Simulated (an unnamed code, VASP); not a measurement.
**One calculation of Tl, two programs**

File INCAR:

```
  PREC = Accurate
  ENCUT = 400
  EDIFF = 1E-8
  ISMEAR = -1
  SIGMA = 0.05
  LREAL = F
  LASPH = T
  NELM = 120
  ALGO = Normal
  ISIF = 2
  LWAVE = F
  LCHARG = F
  LEFG = T
  NBANDS = 20
  GGA_COMPAT = F
```

KPOINTS

```
regular mesh
0
Gamma
  11 11 6
```

File POSCAR:

```
Tl
1.0
    3.4559983565      0.0000000000      0.0000000000
   -1.7279991783      2.9929823722      0.0000000000
    0.0000000000      0.0000000000      5.5802500000
Tl
2
Direct
    0.3333333333      0.6666666667      0.2500000000
    0.6666666667      0.3333333333      0.7500000000
```

Input for the unnamed code:

```yaml
crystal:
  lattice:
    - [3.4559983565, 0.0, 0.0]
    - [-1.7279991783, 2.9929823722, 0.0]
    - [0.0, 0.0, 5.58025]
  atoms:
    - { symbol: Tl, position: [0.3333333333, 0.6666666667, 0.25] }
    - { symbol: Tl, position: [0.6666666667, 0.3333333333, 0.75] }
kpoints:
  mp_grid: { grid: [11, 11, 6] }
scf:
  occupations: { method: fermi_dirac, width: 0.05 }
hamiltonian:
  xc: lda
  pseudopotentials: { kind: all_electron, datasets: crystal }
output:
  forces: true
  stress: true
  eigenvalues: true
  efg: { contact_densities: true }
```

Change from the starting cell: zz strain of +1 %.

Alike in both runs: task electric field gradients; functional LDA; k mesh 11 × 11 × 6; occupations fermi-dirac, width 0.05 eV; no spin polarisation.

|  | VASP | unnamed code |
| --- | --- | --- |
| version | VASP 6.6.1 | unnamed code |
| potentials or method | VASP PAW LDA potentials, release 64 (Tl_d), cutoff 400 eV | all-electron PAW with datasets made for the crystal, scalar-relativistic |

The unnamed code gave:

* pressure (GPa): -2.1
* traceless stress, the component that is largest in VASP (GPa): -0.26
* size of Vzz on the site where it differs most (V/Å²): 12.3

**Question.** Estimate VASP's values.

**Answer.** Pressure (GPa): -2.1; traceless stress, the component that is largest in VASP (GPa): -0.22; size of Vzz on the site where it differs most (V/Å²): 12.3.

LDA's correlation is that of Perdew and Zunger in VASP and of Perdew and Wang (1992) in the unnamed code. The unnamed code ran all-electron here, and VASP with PAW potentials.

Spin-orbit coupling is off throughout.

Time and hardware:

|  | unnamed code | VASP |
| --- | --- | --- |
| wall time | 3.8 s | not given |
| run on | 1 thread | 1 core |
| processor | Intel Xeon 6975P-C (Granite Rapids) | Intel Xeon 8481C |
| launch command | `dft run input.yaml --threads 1 --pin off --max-ram 3072MiB --backend cpu --events-out ev --progress --plain --runs-dir out` | `mpirun -np 1 vasp_std > vasp.out` |

Each run was timed once on a host shared with other jobs, which can slow it. A time includes anything else that the run computed. The unnamed code was a development build. These times show the scale of the cost.
